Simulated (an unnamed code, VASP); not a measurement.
# One calculation of Yb, two programs

```
Yb
1.0
     0.00000    2.74310    2.74310
     2.74310    0.00000    2.74310
     2.74310    2.74310    0.00000
Yb
1
Direct
  0.00000 0.00000 0.00000
```

Alike in both runs: task single point; functional PBEsol; k mesh 12 × 12 × 12; occupations gaussian, width 0.05 eV; collinear spin.

```csv
,VASP,unnamed code
version,VASP 6.6.1,unnamed code
potentials or method,"VASP PAW PBE potentials, release 64 (Yb)","scalar-relativistic, plane waves, PAW"
plane-wave cutoff (eV),520,420
valence electrons in the cell,24,24
```

```tsv
	VASP	unnamed code	unnamed code less VASP
pressure (GPa)	-1.6	-3.4	-1.79
net moment per atom (μB)	0.00	0.00	-0.001
```

VASP's potentials were made for PBE, not for PBEsol. The functional is the same, so the differences come from potentials, cutoffs and numerics. The unnamed code's warnings: given moment on shells, seeded moment not kept.

Spin-orbit coupling is off throughout.

Cost of the runs:

|  | VASP | unnamed code |
| --- | --- | --- |
| wall time | not given | 54 s |
| run on | 1 core | 1 thread |
| processor | AMD EPYC (Zen 4) | Intel Xeon Platinum 8259CL (Skylake/Cascade Lake) |
| launch command | `mpirun -np 1 vasp_std > vasp.out` | `dft run input.yaml --threads 1 --pin off --max-ram 3072MiB --backend cpu --events-out ev --progress --plain --runs-dir out` |

Each run was timed once on a shared host, so it is rough. A time includes anything else that the run computed. The unnamed code was a development build. These times show the scale of the cost.
